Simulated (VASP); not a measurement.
# BAsH2 in VASP: a series of runs, part 2 of 2

VASP 6.6.1. The steps go on from the part before.

## 4. Single point, PBE+D3(BJ)

This run uses another cell than the first one.

Input file INCAR:

```
ALGO = Normal ; DIPOL = 0.5 0.5 0.497
EDIFF = 1E-6 ; ENCUT = 420
GGA = PE ; GGA_COMPAT = False
IDIPOL = 3 ; ISIF = 2
ISMEAR = 0 ; IVDW = 12
LASPH = True ; LCHARG = True
LDIPOL = True ; LELF = True
LREAL = False ; LVACPOTAV = True
LVHAR = True ; LWAVE = False
NBANDS = 13 ; NELM = 120
NELMDL = -8 ; PREC = Accurate
SIGMA = 0.02
```

Input file KPOINTS:

```
k-points
0
Gamma
  9 9 1
```

Input file POSCAR:

```
BAsH2
1.0
    3.5800000000      0.0000000000      0.0000000000
   -1.7900000000      3.1003709455      0.0000000000
    0.0000000000      0.0000000000     32.0000000000
B As H
1 1 2
Direct
    0.3333333333      0.6666666667      0.5080885578
    0.6666666667      0.3333333333      0.4907378435
    0.3333333333      0.6666666667      0.5431625941
    0.6666666667      0.3333333333      0.4463813441
```

The run is started by

```sh
cat potpaw_PBE.64/B/POTCAR potpaw_PBE.64/As/POTCAR potpaw_PBE.64/H/POTCAR > POTCAR
mpirun -np 1 vasp_std > vasp.out
```

It took 84 s on 1 thread of Intel Xeon 8481C, shared host; peak memory 0.37 GiB.

The run converged. Its results:

```yaml
Free_energy: -18.2606 eV
Largest_force: 2.422 eV/Å
Band_gap_on_the_k_mesh: 2.82 eV
Dispersion_energy_per_atom: -0.085 eV
```

Forces in eV/Å, atoms in the order of the input:
```
B    0.000  0.000 -1.974
As   0.000  0.000  2.158
H    0.000  0.000  2.239
H    0.000  0.000 -2.422
```

Levels at points of the mesh, in eV from the valence-band top:
```tsv
k point	band 2	band 3	band 4	band 5	band 6	band 7	band 8	band 9
(0.00, 0.00, 0.00)	-6.57	-2.05	0.00	0.00	2.82	4.18	4.93	5.13
```

## 5. Single point, PBE+D3(BJ)

This run uses another cell than the first one.

Input file INCAR:

```
SYSTEM = BAsH2
PREC = Accurate ; ENCUT = 420
EDIFF = 1E-6 ; ISMEAR = 0
SIGMA = 0.02 ; LREAL = .False.
LASPH = .True. ; NELM = 120
ALGO = Normal ; ISIF = 2
LWAVE = .False. ; LCHARG = .False.
LDIPOL = .True. ; IDIPOL = 3
DIPOL = 0.5 0.5 0.497 ; GGA = PE
IVDW = 12 ; NBANDS = 13
GGA_COMPAT = .False. ; NELMDL = -8
```

Input file KPOINTS:

```
Automatic mesh
0
Gamma
  9 9 1
  0 0 0
```

Input file POSCAR:

```
BAsH2
1.0
    3.3990000000      0.0000000000      0.0000000000
   -1.6995000000      2.9436203475      0.0000000000
    0.0000000000      0.0000000000     32.0000000000
B As H
1 1 2
Direct
    0.3333333333      0.6666666667      0.5100750816
    0.6666666667      0.3333333333      0.4901360463
    0.3333333333      0.6666666667      0.5503813441
    0.6666666667      0.3333333333      0.4391625941
```

The run is started by

```sh
cat potpaw_PBE.64/B/POTCAR potpaw_PBE.64/As/POTCAR potpaw_PBE.64/H/POTCAR > POTCAR
mpirun -np 1 vasp_std > vasp.out
```

Run time: 61 s. Hardware: 1 thread of Intel Xeon 8481C, shared host; peak memory 0.37 GiB.

Results (log left out):

```
Free energy                : -18.4745 eV
Largest force              : 1.460 eV/Å
Band gap on the k mesh     : 3.24 eV (least direct gap 3.27 eV)
Dispersion energy per atom : -0.093 eV
```

Forces in eV/Å, atoms in the order of the input:
```
B    0.000  0.000  0.851
As   0.000  0.000 -0.747
H    0.000  0.000 -1.460
H    0.000  0.000  1.356
```

Levels at points of the mesh, in eV from the valence-band top:
```csv
k point,band 3,band 4,band 5,band 6,band 7,band 8
"(0.00, 0.00, 0.00)",-2.63,0.00,0.00,3.27,3.93,4.60
```

## 6. Single point, PBE+D3(BJ)

This run uses another cell than the first one.

Input file INCAR:

```
SYSTEM = BAsH2
PREC = Accurate ; ENCUT = 420
EDIFF = 1E-6 ; ISMEAR = 0
SIGMA = 0.02 ; LREAL = .FALSE.
LASPH = .TRUE. ; NELM = 120
ALGO = Normal ; ISIF = 2
LWAVE = .FALSE. ; LCHARG = .TRUE.
LDIPOL = .TRUE. ; IDIPOL = 3
DIPOL = 0.5 0.5 0.497 ; GGA = PE
IVDW = 12 ; LELF = .TRUE.
LVHAR = .TRUE. ; LVACPOTAV = .TRUE.
NBANDS = 13 ; GGA_COMPAT = .FALSE.
NELMDL = -8
```

Input file KPOINTS:

```
Automatic mesh
0
G
  9 9 1
  0 0 0
```

Input file POSCAR:

```
BAsH2
1.0
    3.6710000000      0.0000000000      0.0000000000
   -1.8355000000      3.1791792573      0.0000000000
    0.0000000000      0.0000000000     32.0000000000
B As H
1 1 2
Direct
    0.3333333333      0.6666666667      0.5090818197
    0.6666666667      0.3333333333      0.4904369449
    0.3333333333      0.6666666667      0.5467719691
    0.6666666667      0.3333333333      0.4427719691
```

Potentials or basis: VASP PAW PBE potentials, release 64 (B, As, H).

The run is started by

```sh
cat potpaw_PBE.64/B/POTCAR potpaw_PBE.64/As/POTCAR potpaw_PBE.64/H/POTCAR > POTCAR
mpirun -np 1 vasp_std > vasp.out
```

OUTCAR:

```text
SYSTEM = BAsH2
   PREC = Accurate
   ENCUT = 420
   EDIFF = 1E-6
   ISMEAR = 0
   LREAL = .FALSE.
   LASPH = .TRUE.
   NELM = 120
   ISIF = 2
   GGA = PE
   IVDW = 12
   NELMDL = -8
 IVDW          = 12

 ion  position               nearest neighbor table
   1  0.333  0.667  0.509-   3 1.21   2 2.20   2 2.20   2 2.20
   2  0.667  0.333  0.490-   4 1.53   1 2.20   1 2.20   1 2.20
   3  0.333  0.667  0.547-   1 1.21
   4  0.667  0.333  0.443-   2 1.53

  LATTYP: Found a hexagonal cell.
 ALAT       =     3.6710000000
 C/A-ratio  =     8.7169708526

  Lattice vectors:

 A1 = (   3.6710000000,   0.0000000000,   0.0000000000)
 A2 = (  -1.8355000000,   3.1791792573,   0.0000000000)
 A3 = (   0.0000000000,   0.0000000000,  32.0000000000)

Analysis of symmetry for initial positions (statically):
=====================================================================
 Subroutine PRICEL returns:
 Original cell was already a primitive cell.

 Routine SETGRP: Setting up the symmetry group for a
 hexagonal supercell.

 Subroutine GETGRP returns: Found  6 space group operations
 (whereof  6 operations were pure point group operations)
 out of a pool of 24 trial point group operations.

The static configuration has the point symmetry C_3v.

Analysis of symmetry for dynamics (positions and initial velocities):
=====================================================================
 Subroutine PRICEL returns:
 Original cell was already a primitive cell.

 Routine SETGRP: Setting up the symmetry group for a
 hexagonal supercell.

 Subroutine GETGRP returns: Found  6 space group operations
 (whereof  6 operations were pure point group operations)
 out of a pool of 24 trial point group operations.

The dynamic configuration has the point symmetry C_3v.

 Subroutine INISYM returns: Found  6 space group operations
 (whereof  6 operations are pure point group operations),
 and found     1 'primitive' translations

----------------------------------------------------------------------------------------

                                     Primitive cell

  volume of cell :     373.4645

  direct lattice vectors                    reciprocal lattice vectors
     3.671000000  0.000000000  0.000000000     0.272405339  0.157273296  0.000000000
    -1.835500000  3.179179257  0.000000000     0.000000000  0.314546592  0.000000000
     0.000000000  0.000000000 32.000000000     0.000000000  0.000000000  0.031250000

  length of vectors
     3.671000000  3.671000000 32.000000000     0.314546592  0.314546592  0.031250000

  position of ions in fractional coordinates (direct lattice)
     0.333333333  0.666666667  0.509081820
     0.666666667  0.333333333  0.490436945
     0.333333333  0.666666667  0.546771969
     0.666666667  0.333333333  0.442771969

  ion indices of the primitive-cell ions
   primitive index   ion index
                 1           1
                 2           2
                 3           3
                 4           4

----------------------------------------------------------------------------------------

 KPOINTS: Automatic mesh

Automatic generation of k-mesh.
 Grid dimensions read from file:
 generate k-points for:    9    9    1

 Generating k-lattice:

  Cartesian coordinates                     Fractional coordinates (reciprocal lattice)
     0.030267260  0.017474811  0.000000000     0.111111111  0.000000000  0.000000000
     0.000000000  0.034949621  0.000000000     0.000000000  0.111111111  0.000000000
     0.000000000  0.000000000  0.031250000     0.000000000  0.000000000  1.000000000
[... 40 lines left out ...]
   LSORBIT =      F    spin-orbit coupling
   LASPH  =      T    aspherical Exc in radial PAW
   ENCUT  =  420.0 eV  30.87 Ry    5.56 a.u.   6.13  6.13 53.47*2*pi/ulx,y,z
   NELM   =    120;   NELMIN=  2; NELMDL= -8     # of ELM steps
   EDIFF  = 0.1E-05   stopping-criterion for ELM
   LREAL  =      F    real-space projection
   EDIFFG = 0.1E-04   stopping-criterion for IOM
   NSW    =      0    number of steps for IOM
   IBRION =     -1    ionic relax: 0-MD 1-quasi-New 2-CG
   NFREE  =      0    steps in history (QN), initial steepest desc. (CG)
   ISIF   =      2    stress and relaxation
   ISYM   =      2    0-nonsym 1-usesym 2-fastsym
   POTIM  = 0.5000    time-step for ionic-motion
   TEBEG  =    0.0;   TEEND  =   0.0 temperature during run
   PSTRESS=    0.0 pullay stress
   NELECT =      10.0000    total number of electrons
   NUPDOWN=      -1.0000    fix difference up-down
   EMIN   =  10.00;   EMAX   =-10.00  energy-range for DOS
   EFERMI =   0.00;   METHOD = LEGACY
   ISMEAR =     0;   SIGMA  =   0.02  broadening in eV -4-tet -1-fermi 0-gaus
   EFERMI_NEDOS =   21; number of points for ismear=-14 and -15
   IALGO  =     38    algorithm
   IMIX   =      4    mixing-type and parameters
     AMIX     =   0.40;   BMIX     =  1.00
     AMIX_MAG =   1.60;   BMIX_MAG =  1.00
  volume/ion in A,a.u.               =      93.37       630.07
  Fermi-wavevector in a.u.,A,eV,Ry     =   0.489769  0.925530  3.263686  0.239874
  Thomas-Fermi vector in A             =   1.492278
   LORBIT       =      0    0 simple, 1 ext, 2 COOP (PROOUT), +10 PAW based schemes
   GGA     = PE    functional components
   LHFCALC =     F    Hartree Fock is set to
   AEXX    =    0.0000 exact exchange contribution
   IVDW    =    12    specifies the selected vdW correction
   LEPSILON=     F    determine dielectric tensor
   LRPA    =     F    only Hartree local field effects (RPA)
 non-spin polarized calculation
 Gauss-broadening in eV      SIGMA  =   0.02
  energy-cutoff  :      420.00
  volume of cell :      373.46
 maximum number of plane-waves:      7368
 NGX is ok and might be reduce to    28
   NGX = 13   NGY = 13   NGZ =107

 number of electron      10.0000000 magnetization

 dipolmoment           0.000000      0.000000     -0.000001 electrons x Angstroem

 number of electron       9.9999998 magnetization

 dipolmoment           0.000000      0.000000      0.053189 electrons x Angstroem

 Free energy of the ion-electron system (eV)
  ---------------------------------------------------
  ext. energy  EPLUGINS =         0.00000000
  ---------------------------------------------------
  free energy    TOTEN  =       -17.96730618 eV

  energy without entropy =      -17.96730618  energy(sigma->0) =      -17.96730618

 E-fermi :  -4.4293     XC(G=0):  -1.5036

 val. band max:       -4.5174230979   @ k =   0.0000   0.0000   0.0000
 cond. band min:      -2.0711446081   @ k =   0.0000   0.0000   0.0000
 fundamental gap:      2.4462784898
 Fermi energy:        -4.4293237012

 k-point     1 :       0.0000    0.0000    0.0000
  band No.  band energies     occupation
      1     -16.5062      2.00000
      2     -10.5940      2.00000
      3      -6.5596      2.00000
      4      -4.5174      2.00000
      5      -4.5174      2.00000
      6      -2.0711      0.00000
      7      -0.3548      0.00000
      8       0.3960      0.00000
      9       0.3960      0.00000
     10       0.5421      0.00000
     11       0.7151      0.00000
     12       1.0661      0.00000
     13       1.4476      0.00000
[... 162 lines left out ...]
  band No.  band energies     occupation
      1     -14.6827      2.00000
      2     -11.2471      2.00000
      3      -8.0136      2.00000
      4      -7.9905      2.00000
      5      -6.9086      2.00000
      6       0.7556      0.00000
      7       0.8432      0.00000
      8       2.3452      0.00000
      9       2.7381      0.00000
     10       3.6021      0.00000
     11       4.1029      0.00000
     12       4.7956      0.00000
     13       4.7965      0.00000

------------------------ aborting loop because EDIFF is reached ----------------------------------------

 Edisp (eV)   -0.31933

 E8    (eV) :    -0.1222

  FORCE on cell =-STRESS in cart. coord.  units (eV):
  Direction    XX          YY          ZZ          XY          YZ          ZX
  --------------------------------------------------------------------------------------
  -------------------------------------------------------------------------------------
  Total      -4.25182    -4.25182    -0.30216     0.00000    -0.00000     0.00000
  in kB     -18.24049   -18.24049    -1.29627     0.00000    -0.00000     0.00000
  external pressure =      -12.59 kB  Pullay stress =        0.00 kB

 VOLUME and BASIS-vectors are now :
 -----------------------------------------------------------------------------
  energy-cutoff  :      420.00
  volume of cell :      373.46
      direct lattice vectors                 reciprocal lattice vectors
     3.671000000  0.000000000  0.000000000     0.272405339  0.157273296  0.000000000
    -1.835500000  3.179179257  0.000000000     0.000000000  0.314546592  0.000000000
     0.000000000  0.000000000 32.000000000     0.000000000  0.000000000  0.031250000

 POSITION                                       TOTAL-FORCE (eV/Angst)
 -----------------------------------------------------------------------------------
     -0.00000      2.11945     16.29062         0.000000     -0.000000     -0.366984
      1.83550      1.05973     15.69398        -0.000000      0.000000      0.460894
     -0.00000      2.11945     17.49670         0.000000      0.000000     -0.040686
      1.83550      1.05973     14.16870        -0.000000      0.000000     -0.053224
 -----------------------------------------------------------------------------------
    total drift:                                0.000000     -0.000000     -0.000329

  FREE ENERGIE OF THE ION-ELECTRON SYSTEM (eV)
  ---------------------------------------------------
  free  energy   TOTEN  =       -18.2866328224 eV

  energy  without entropy=      -18.2866328223  energy(sigma->0) =      -18.28663282

 vacuum level on the upper side and lower side of the slab         1.250         0.425
```

It took 85 s on 1 thread of Intel Xeon 8481C, shared host; peak memory 0.42 GiB.

What came out:

```
Free energy                : -18.2866 eV
Largest force              : 0.461 eV/Å
Band gap on the k mesh     : 2.45 eV
Dispersion energy per atom : -0.080 eV
```

Forces on the atoms (eV/Å):
```
B    0.000  0.000 -0.367
As   0.000  0.000  0.461
H    0.000  0.000 -0.041
H    0.000  0.000 -0.053
```

## 7. Overview

```csv
cell,gap on the mesh (eV),largest force (eV/Å)
"a = 3.218, b = 3.218, c = 32.000 Å, angles 90.0, 90.0, 120.0°, 4 atoms, atomic positions A",3.11,0.67
"a = 3.580, b = 3.580, c = 32.000 Å, angles 90.0, 90.0, 120.0°, 4 atoms, atomic positions B",2.91,0.83
"a = 3.580, b = 3.580, c = 32.000 Å, angles 90.0, 90.0, 120.0°, 4 atoms, atomic positions C",2.82,2.42
"a = 3.399, b = 3.399, c = 32.000 Å, angles 90.0, 90.0, 120.0°, 4 atoms, atomic positions D",3.24,1.46
"a = 3.671, b = 3.671, c = 32.000 Å, angles 90.0, 90.0, 120.0°, 4 atoms, atomic positions A",2.45,0.46
```

Alike in all rows: task single point; level PBE+D3(BJ); potentials or basis VASP PAW PBE potentials, release 64 (B, As, H); no spin polarisation; k mesh 9 × 9 × 1; cutoff (eV) 420; smearing gaussian 0.02 eV.

Total energies depend on the potentials used, so only differences within one code and one set of settings carry meaning.
